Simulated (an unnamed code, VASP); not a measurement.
**One calculation of TiH5, two programs**

```
Ti H
1.0
     2.79020    0.00000    0.00000
    -1.39510    2.41638    0.00000
     0.00000    0.00000    7.61657
Ti H
1 5
Direct
  0.00000 0.00000 0.00000
  0.66667 0.33333 0.14894
  0.00000 0.00000 0.44804
  0.66667 0.33333 0.50000
  0.00000 0.00000 0.55196
  0.66667 0.33333 0.85106
```

Change from the starting cell: species swapped into the Li5Mg type (P-6m2, No. 187).

Alike in both runs: task relaxation of cell and atoms; functional PBE; k mesh 18 × 18 × 6; occupations gaussian, width 0.1 eV; no spin polarisation.

```csv
,VASP,unnamed code
version,VASP 6.6.1,unnamed code
potentials or method,"VASP PAW PBE potentials, release 64 (Ti_sv, H)","scalar-relativistic, plane waves, PAW"
plane-wave cutoff (eV),600,420
valence electrons in the cell,17,17
```

```tsv
	VASP	unnamed code	unnamed code less VASP
gap on the k mesh at the Fermi level, each at its own relaxed structure (eV)	none	none	-
relaxed volume (Å³/atom)	8.52	8.45	-0.065
relaxed length of the cell vector where the two differ most in proportion (Å)	7.630	7.554	-0.0762
```

A gap of «none» marks a metal or a gap that the smearing closes.

Time and hardware:

- unnamed code: 57 s of wall time on 1 thread of an Intel Xeon Platinum 8488C (Sapphire Rapids), started by `dft run input.yaml --threads 1 --pin off --max-ram 2560MiB --backend cpu --events-out ev --progress --plain --runs-dir out`.

Each time is that of a single run on a shared host, so it is rough. The unnamed code's time covers its whole relaxation, of 6 steps. The unnamed code was a development build. These times show the scale of the cost.
